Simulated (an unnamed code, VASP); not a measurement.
# KBr: VASP beside the unnamed code

```
K Br
1.0
     5.61858    0.00000    0.00000
    -2.80929    4.86583    0.00000
     0.00000    0.00000    6.55383
K Br
2 2
Direct
  0.33333 0.66667 0.93750
  0.66667 0.33333 0.43750
  0.33333 0.66667 0.43750
  0.66667 0.33333 0.93750
```

Alike in both runs: task single point; functional PBE; k mesh 6 × 6 × 4; non-collinear spin, spin-orbit coupling.

|  | VASP | unnamed code |
| --- | --- | --- |
| version | VASP 6.6.1 | unnamed code |
| potentials or method | VASP PAW PBE potentials, release 64 (K_sv, Br) | plane waves, PAW |
| plane-wave cutoff (eV) | 520 | 420 |
| occupations | gaussian, width 0.01 eV | fixed |
| valence electrons in the cell | 32 | 32 |

|  | VASP | unnamed code | unnamed code less VASP |
| --- | --- | --- | --- |
| pressure (GPa) | 0.4 | 0.4 | -0.02 |
| traceless stress, the component that is largest in VASP (GPa) | 0.10 | 0.10 | -0.006 |

The unnamed code's warnings: xc potential rough in thin density.

Time and hardware:

- unnamed code: 23 s of wall time on 2 threads of an Arm Neoverse V1, started by `dft run input.yaml --threads 2 --pin off --max-ram 2211MiB --backend cpu --events-out ev --progress --plain --runs-dir out`.

Each run was timed once on a shared host, so it is rough. A time includes anything else that the run computed. The unnamed code was a development build. These times show the scale of the cost.
